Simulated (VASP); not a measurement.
# CaW3O9 (P6/mmm) in VASP: single point with PBE

Aim: the single point of CaW3O9 with PBE.

Program: VASP 6.6.1. These are calculated values, not measurements. Logs are shortened: lines on timing, memory, paths and dates and some standing lists are left out, and cuts for length are marked.

**1. The cell of the first run**

It takes space group P6/mmm (No. 191, hexagonal). Conventional cell: a = 9.265 Å, b = 9.265 Å, c = 4.755 Å, α = 90.00°, β = 90.00°, γ = 120.00°. W (site symmetry mmm) has 6 O at 2.32 to 2.38 Å within 3.1 Å. O (site symmetry mmm) has 2 W at 2.38 Å within 3.1 Å. Within 3.1 Å of O (site symmetry mm2) lie 2 O at 2.32 Å and 2 W at 2.32 Å.

The cell was generated, and may not be a known phase.

**2. Single point, PBE, collinear spin**

Contents of INCAR:

```
ALGO = Normal
EDIFF = 1E-6
ENCUT = 520
GGA = PE
ISIF = 2
ISMEAR = 0
ISPIN = 2
LASPH = T
LCHARG = F
LMAXMIX = 4
LORBIT = 11
LREAL = F
LWAVE = F
MAGMOM = 0.46 0.09 0.09 0.09 -0.02 -0.02 -0.02 -0.02 -0.02 -0.02 -0.02 -0.02 -0.02
NBANDS = 69
NELM = 150
PREC = Accurate
SIGMA = 0.1
```

Contents of KPOINTS:

```
k-points
0
Gamma
  3 3 4
```

Contents of POSCAR:

```
CaW3O9
1.0
    9.2650174000      0.0000000000      0.0000000000
   -4.6325087000      8.0237404400      0.0000000000
    0.0000000000      0.0000000000      4.7549666000
Ca W O
1 3 9
Direct
    0.0000000000      0.0000000000      0.5000000000
    0.5000000000      0.0000000000      0.0000000000
    0.5000000000      0.5000000000      0.0000000000
    0.0000000000      0.5000000000      0.0000000000
    0.5000000000      0.0000000000      0.5000000000
    0.5000000000      0.7500000000      0.0000000000
    0.5000000000      0.2500000000      0.0000000000
    0.2500000000      0.7500000000      0.0000000000
    0.7500000000      0.2500000000      0.0000000000
    0.5000000000      0.5000000000      0.5000000000
    0.2500000000      0.5000000000      0.0000000000
    0.7500000000      0.5000000000      0.0000000000
    0.0000000000      0.5000000000      0.5000000000
```

Potentials or basis: VASP PAW PBE potentials, release 64 (Ca_sv, W_sv, O).

The run is started by

```sh
$ cat potpaw_PBE.64/Ca_sv/POTCAR potpaw_PBE.64/W_sv/POTCAR potpaw_PBE.64/O/POTCAR > POTCAR
$ mpirun -np 1 vasp_std > vasp.out
```

OUTCAR:

```text
EDIFF = 1E-6
   ENCUT = 520
   GGA = PE
   ISIF = 2
   ISMEAR = 0
   ISPIN = 2
   LASPH = T
   LORBIT = 11
   LREAL = F
   NELM = 150
   PREC = Accurate

 ion  position               nearest neighbor table
   1  0.000  0.000  0.500-
   2  0.500  0.000  0.000-   6 2.32   7 2.32   8 2.32   9 2.32   5 2.38   5 2.38
   3  0.500  0.500  0.000-  11 2.32  12 2.32   6 2.32   7 2.32  10 2.38  10 2.38
   4  0.000  0.500  0.000-  11 2.32  12 2.32   8 2.32   9 2.32  13 2.38  13 2.38
   5  0.500  0.000  0.500-   2 2.38   2 2.38
   6  0.500  0.750  0.000-   2 2.32   3 2.32
   7  0.500  0.250  0.000-   2 2.32   3 2.32
   8  0.250  0.750  0.000-   2 2.32   4 2.32
   9  0.750  0.250  0.000-   2 2.32   4 2.32
  10  0.500  0.500  0.500-   3 2.38   3 2.38
  11  0.250  0.500  0.000-   3 2.32   4 2.32
  12  0.750  0.500  0.000-   3 2.32   4 2.32
  13  0.000  0.500  0.500-   4 2.38   4 2.38

  LATTYP: Found a hexagonal cell.
 ALAT       =     9.2650174000
 C/A-ratio  =     0.5132172337

  Lattice vectors:

 A1 = (   9.2650174000,   0.0000000000,   0.0000000000)
 A2 = (  -4.6325087000,   8.0237404400,   0.0000000000)
 A3 = (   0.0000000000,   0.0000000000,   4.7549666000)

Analysis of symmetry for initial positions (statically):
=====================================================================
 Subroutine PRICEL returns:
 Original cell was already a primitive cell.

 Routine SETGRP: Setting up the symmetry group for a
 hexagonal supercell.

 Subroutine GETGRP returns: Found 24 space group operations
 (whereof 24 operations were pure point group operations)
 out of a pool of 24 trial point group operations.

The static configuration has the point symmetry D_6h.

Analysis of symmetry for dynamics (positions and initial velocities):
=====================================================================
 Subroutine PRICEL returns:
 Original cell was already a primitive cell.

 Routine SETGRP: Setting up the symmetry group for a
 hexagonal supercell.

 Subroutine GETGRP returns: Found 24 space group operations
 (whereof 24 operations were pure point group operations)
 out of a pool of 24 trial point group operations.

The dynamic configuration has the point symmetry D_6h.

Analysis of structural, dynamic, and magnetic symmetry:
=====================================================================
 Subroutine PRICEL returns:
 Original cell was already a primitive cell.

 Routine SETGRP: Setting up the symmetry group for a
 hexagonal supercell.

 Subroutine GETGRP returns: Found 24 space group operations
 (whereof 24 operations were pure point group operations)
 out of a pool of 24 trial point group operations.

The overall configuration has the point symmetry D_6h.

 Subroutine INISYM returns: Found 24 space group operations
 (whereof 24 operations are pure point group operations),
 and found     1 'primitive' translations

----------------------------------------------------------------------------------------

                                     Primitive cell

  volume of cell :     353.4847

  direct lattice vectors                    reciprocal lattice vectors
     9.265017400  0.000000000  0.000000000     0.107932879  0.062315077  0.000000000
    -4.632508700  8.023740440  0.000000000     0.000000000  0.124630153  0.000000000
     0.000000000  0.000000000  4.754966600     0.000000000  0.000000000  0.210306419

  length of vectors
     9.265017400  9.265017404  4.754966600     0.124630153  0.124630153  0.210306419

  position of ions in fractional coordinates (direct lattice)
     0.000000000  0.000000000  0.500000000
     0.500000000  0.000000000  0.000000000
     0.500000000  0.500000000  0.000000000
     0.000000000  0.500000000  0.000000000
     0.500000000  0.000000000  0.500000000
[... 74 lines left out ...]
   ISPIN  =      2    spin polarized calculation?
   LNONCOLLINEAR =      F non collinear calculations
   LSORBIT =      F    spin-orbit coupling
   LASPH  =      T    aspherical Exc in radial PAW
   ENCUT  =  520.0 eV  38.22 Ry    6.18 a.u.  17.23 17.23  8.84*2*pi/ulx,y,z
   NELM   =    150;   NELMIN=  2; NELMDL= -5     # of ELM steps
   EDIFF  = 0.1E-05   stopping-criterion for ELM
   LREAL  =      F    real-space projection
   EDIFFG = 0.1E-04   stopping-criterion for IOM
   NSW    =      0    number of steps for IOM
   IBRION =     -1    ionic relax: 0-MD 1-quasi-New 2-CG
   NFREE  =      0    steps in history (QN), initial steepest desc. (CG)
   ISIF   =      2    stress and relaxation
   ISYM   =      2    0-nonsym 1-usesym 2-fastsym
   POTIM  = 0.5000    time-step for ionic-motion
   TEBEG  =    0.0;   TEEND  =   0.0 temperature during run
   PSTRESS=    0.0 pullay stress
   NELECT =     106.0000    total number of electrons
   NUPDOWN=      -1.0000    fix difference up-down
   EMIN   =  10.00;   EMAX   =-10.00  energy-range for DOS
   EFERMI =   0.00;   METHOD = LEGACY
   ISMEAR =     0;   SIGMA  =   0.10  broadening in eV -4-tet -1-fermi 0-gaus
   EFERMI_NEDOS =   21; number of points for ismear=-14 and -15
   IALGO  =     38    algorithm
   IMIX   =      4    mixing-type and parameters
     AMIX     =   0.40;   BMIX     =  1.00
     AMIX_MAG =   1.60;   BMIX_MAG =  1.00
  volume/ion in A,a.u.               =      27.19       183.49
  Fermi-wavevector in a.u.,A,eV,Ry     =   1.095771  2.070708 16.336716  1.200715
  Thomas-Fermi vector in A             =   2.232101
   LORBIT       =     11    0 simple, 1 ext, 2 COOP (PROOUT), +10 PAW based schemes
   GGA     = PE    functional components
   LHFCALC =     F    Hartree Fock is set to
   AEXX    =    0.0000 exact exchange contribution
   IVDW    =     0    specifies the selected vdW correction
   LEPSILON=     F    determine dielectric tensor
   LRPA    =     F    only Hartree local field effects (RPA)
 spin polarized calculation
 Gauss-broadening in eV      SIGMA  =   0.10
  energy-cutoff  :      520.00
  volume of cell :      353.48
 maximum number of plane-waves:      9581
 NGX is ok and might be reduce to    70

 number of electron     105.9999948 magnetization       0.0005915

 number of electron     105.9999948 magnetization      -0.0021064

 Free energy of the ion-electron system (eV)
  ---------------------------------------------------
  ext. energy  EPLUGINS =         0.00000000
  ---------------------------------------------------
  free energy    TOTEN  =       -82.73753079 eV

  energy without entropy =      -82.70918090  energy(sigma->0) =      -82.72335584

 E-fermi :  -0.4479     XC(G=0):  -7.1854

 val. band max:       -0.4585993138   @ k =   0.3333   0.3333   0.2500
 cond. band min:      -0.3417702516   @ k =   0.3333   0.0000   0.2500
 fundamental gap:      0.1168290622
 Fermi energy:        -0.4479252998

 spin component 1

 k-point     1 :       0.0000    0.0000    0.0000
  band No.  band energies     occupation
      1     -76.8982      1.00000
      2     -76.8982      1.00000
      3     -76.8982      1.00000
      4     -44.9538      1.00000
      5     -40.8885      1.00000
      6     -40.8838      1.00000
[... 601 lines left out ...]
     64       0.7427      0.00000
     65       0.8778      0.00000
 Fermi energy:        -0.4479252998

 spin component 2

 k-point     1 :       0.0000    0.0000    0.0000
  band No.  band energies     occupation
      1     -76.8990      1.00000
      2     -76.8990      1.00000
      3     -76.8990      1.00000
      4     -44.9539      1.00000
      5     -40.8894      1.00000
      6     -40.8846      1.00000
[... 601 lines left out ...]
     64       0.7426      0.00000
     65       0.8771      0.00000
 [bands above 65 left out]

------------------------ aborting loop because EDIFF is reached ----------------------------------------

  FORCE on cell =-STRESS in cart. coord.  units (eV):
  Direction    XX          YY          ZZ          XY          YZ          ZX
  --------------------------------------------------------------------------------------
  -------------------------------------------------------------------------------------
  Total      -53.4041224    -53.4041224    -63.4231182      0.0000000      0.0000000      0.0000000
  in kB     -242.0554043   -242.0554046   -287.4667318      0.0000000      0.0000000      0.0000000
  external PRESSURE =    -257.1925136 kB  Pullay stress =       0.0000000 kB

 VOLUME and BASIS-vectors are now :
 -----------------------------------------------------------------------------
  energy-cutoff  :      520.00
  volume of cell :      353.48
      direct lattice vectors                 reciprocal lattice vectors
     9.265017400  0.000000000  0.000000000     0.107932879  0.062315077  0.000000000
    -4.632508700  8.023740440  0.000000000     0.000000000  0.124630153  0.000000000
     0.000000000  0.000000000  4.754966600     0.000000000  0.000000000  0.210306419

 POSITION                                       TOTAL-FORCE (eV/Angst)
 -----------------------------------------------------------------------------------
      0.00000      0.00000      2.37748        -0.000000     -0.000000      0.000000
      4.63251      0.00000      0.00000        -0.000000     -0.000000      0.000000
      2.31625      4.01187      0.00000        -0.000000     -0.000000      0.000000
     -2.31625      4.01187      0.00000        -0.000000     -0.000000      0.000000
      4.63251      0.00000      2.37748        -0.000000     -0.000000      0.000000
      1.15813      6.01781      0.00000         2.436987      1.406995      0.000000
      3.47438      2.00594      0.00000        -2.436987     -1.406995     -0.000000
     -1.15813      6.01781      0.00000        -2.436987      1.406995      0.000000
      5.79064      2.00594      0.00000         2.436987     -1.406995     -0.000000
      2.31625      4.01187      2.37748        -0.000000     -0.000000      0.000000
      0.00000      4.01187      0.00000        -0.000000     -2.813990     -0.000000
      4.63251      4.01187      0.00000         0.000000      2.813990      0.000000
     -2.31625      4.01187      2.37748        -0.000000     -0.000000      0.000000
 -----------------------------------------------------------------------------------
    total drift:                                0.000000     -0.000000     -0.000000

  FREE ENERGIE OF THE ION-ELECTRON SYSTEM (eV)
  ---------------------------------------------------
  free  energy   TOTEN  =       -82.7375307892 eV

  energy  without entropy=      -82.7091809005  energy(sigma->0) =      -82.72335584

 total charge

# of ion       s       p       d       tot
------------------------------------------
    1        2.048   5.800   0.092   7.940
    2        2.260   6.120   2.697  11.076
    3        2.260   6.120   2.697  11.076
    4        2.260   6.120   2.697  11.076
    5        1.569   3.194   0.000   4.763
    6        1.583   3.188   0.000   4.771
    7        1.583   3.188   0.000   4.771
    8        1.583   3.188   0.000   4.771
    9        1.583   3.188   0.000   4.771
   10        1.569   3.194   0.000   4.763
   11        1.583   3.188   0.000   4.771
   12        1.583   3.188   0.000   4.771
   13        1.569   3.194   0.000   4.763
--------------------------------------------------
tot         23.035  52.868   8.182  84.086

 magnetization (x)

# of ion       s       p       d       tot
------------------------------------------
    1       -0.000  -0.000  -0.000  -0.000
    2       -0.000  -0.000  -0.002  -0.002
    3       -0.000  -0.000  -0.002  -0.002
    4       -0.000  -0.000  -0.002  -0.002
    5        0.000   0.000   0.000   0.000
    6        0.000   0.000   0.000   0.000
    7        0.000   0.000   0.000   0.000
    8        0.000   0.000   0.000   0.000
    9        0.000   0.000   0.000   0.000
   10        0.000   0.000   0.000   0.000
   11        0.000   0.000   0.000   0.000
   12        0.000   0.000   0.000   0.000
   13        0.000   0.000   0.000   0.000
--------------------------------------------------
tot         -0.000   0.003  -0.005  -0.002
```

Wall time 29 min (1 thread of Intel Xeon 8481C, shared host); peak memory 0.77 GiB.

Results:

```yaml
Free_energy: -82.7375 eV
Pressure: -25.7 GPa
Largest_force: 2.814 eV/Å
Band_gap_on_the_k_mesh: zero (filled and empty bands overlap)
Net_moment: 0.00 μB per cell
Valence_electrons_inside_the_program's_atomic_spheres: Ca 7.94; W 11.08; O 4.76, 4.77 (each value once)
```

Forces in eV/Å, atoms in the order of the input:
```
Ca   0.000  0.000  0.000
W    0.000  0.000  0.000
W    0.000  0.000  0.000
W    0.000  0.000  0.000
O    0.000  0.000  0.000
O    2.437  1.407  0.000
O   -2.437 -1.407  0.000
O   -2.437  1.407  0.000
O    2.437 -1.407  0.000
O    0.000  0.000  0.000
O    0.000 -2.814  0.000
O    0.000  2.814  0.000
O    0.000  0.000  0.000
```

Stress tensor (GPa, compression positive):
```
-24.21   0.00   0.00
  0.00 -24.21   0.00
  0.00   0.00 -28.75
```

Caveat: the cell stands under tension; spin-orbit coupling is left out, which moves the levels of the heavy elements; forces of over 1 eV/Å act on the atoms, so gaps and moduli don't describe the material at rest.

The gap in the log of VASP goes by the Fermi energy; the results here count the filled bands.